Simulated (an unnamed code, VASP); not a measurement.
# SbPt in VASP and in the unnamed code

```xyz
4
Lattice="4.1207 0.0000 0.0000 -2.0603 3.5686 0.0000 0.0000 0.0000 5.4582" Properties=species:S:1:pos:R:3 pbc="T T T"
Sb    0.0000    2.3791    1.3645
Sb    2.0603    1.1895    4.0936
Pt    0.0000    0.0000    0.0000
Pt    0.0000    0.0000    2.7291
```

Alike in both runs: functional r2SCAN; k mesh 9 × 9 × 6; occupations fermi-dirac, width 0.1 eV; no spin polarisation.

The unnamed code relaxed the structure, and its values are those at the end. VASP's run is a single point on that final structure, the one shown.

|  | VASP | unnamed code |
| --- | --- | --- |
| version | VASP 6.6.1 | unnamed code |
| potentials or method | VASP PAW PBE potentials, release 64 (Sb, Pt), cutoff 520 eV | PAW plane waves |
| valence electrons in the cell | 30 | 66 |

|  | VASP | unnamed code | unnamed code less VASP |
| --- | --- | --- | --- |
| pressure (GPa) | 6.2 | 6.2 | +0.04 |

VASP's potentials were made for PBE, not for r2SCAN. VASP's potentials hold 30 valence electrons a cell and the unnamed code's 66, so a difference there can come from the potentials and not from the codes. The unnamed code's warnings: stress scf threshold loose.

Neither program's run includes spin-orbit coupling.

Run times:

|  | VASP | unnamed code |
| --- | --- | --- |
| wall time | not given | 7.5 s |
| run on | 1 core | 2 threads |
| processor | Intel Xeon 6975P-C (Granite Rapids) | AMD EPYC 9R45 (Zen 5) |
| launch command | `mpirun -np 1 vasp_std > vasp.out` | `dft run input.yaml --threads 2 --pin off --max-ram 5632MiB --backend cpu --events-out ev --progress --plain --runs-dir out` |

Each run was timed once on a host shared with other jobs, which can slow it. The unnamed code's time covers its whole relaxation. The unnamed code was a development build. These times show the scale of the cost.
